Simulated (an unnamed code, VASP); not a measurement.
Sb: VASP beside the unnamed code

File INCAR:

```
SYSTEM = Sb
  PREC = Accurate
  ENCUT = 520
  EDIFF = 1E-7
  ISMEAR = -1
  SIGMA = 0.1
  LREAL = .False.
  LASPH = .True.
  NELM = 100
  ALGO = Normal
  ISIF = 2
  LWAVE = .False.
  LCHARG = .False.
  NBANDS = 8
```

File KPOINTS:

```
regular mesh
0
Gamma
  13 13 13
  0 0 0
```

The input POSCAR:

```
Sb
1.0
    0.0000000000      2.3425303230      2.3425303230
    2.3425303230      0.0000000000      2.3425303230
    2.3425303230      2.3425303230      0.0000000000
Sb
1
Direct
    0.0000000000      0.0000000000      0.0000000000
```

Input for the unnamed code:

```yaml
crystal:
  lattice:
    - [0.0, 2.342530323, 2.342530323]
    - [2.342530323, 0.0, 2.342530323]
    - [2.342530323, 2.342530323, 0.0]
  atoms:
    - { symbol: Sb, position: [0.0, 0.0, 0.0] }
hamiltonian:
  xc: lda
  pseudopotentials:
    kind: paw
    paw:
      Sb: "pseudopotentials/Sb.paw"
basis:
  ecutwfc: 420
  fft_grid_basis: typed
kpoints:
  mp_grid: { grid: [13, 13, 13], shift: [0, 0, 0] }
magnetization:
  spin_polarized: false
scf:
  occupations: { method: fermi_dirac, width: 0.1 }
  lower_state_search: "off"
output:
  stress: true
```

Alike in both runs: task single point; functional LDA; k mesh 13 × 13 × 13; occupations fermi-dirac, width 0.1 eV; no spin polarisation.

```csv
,VASP,unnamed code
version,VASP 6.6.1,unnamed code
potentials or method,"VASP PAW LDA potentials, release 64 (Sb), cutoff 520 eV","plane waves (420 eV) with PAW, scalar-relativistic"
valence electrons in the cell,5,15
```

|  | VASP | unnamed code | unnamed code less VASP |
| --- | --- | --- | --- |
| pressure (GPa) | 0.2 | 0.1 | -0.11 |

LDA's correlation is that of Perdew and Zunger in VASP and of Perdew and Wang (1992) in the unnamed code. VASP's potentials hold 5 valence electrons a cell and the unnamed code's 15, so a difference there can come from the potentials and not from the codes.

Neither program's run includes spin-orbit coupling.
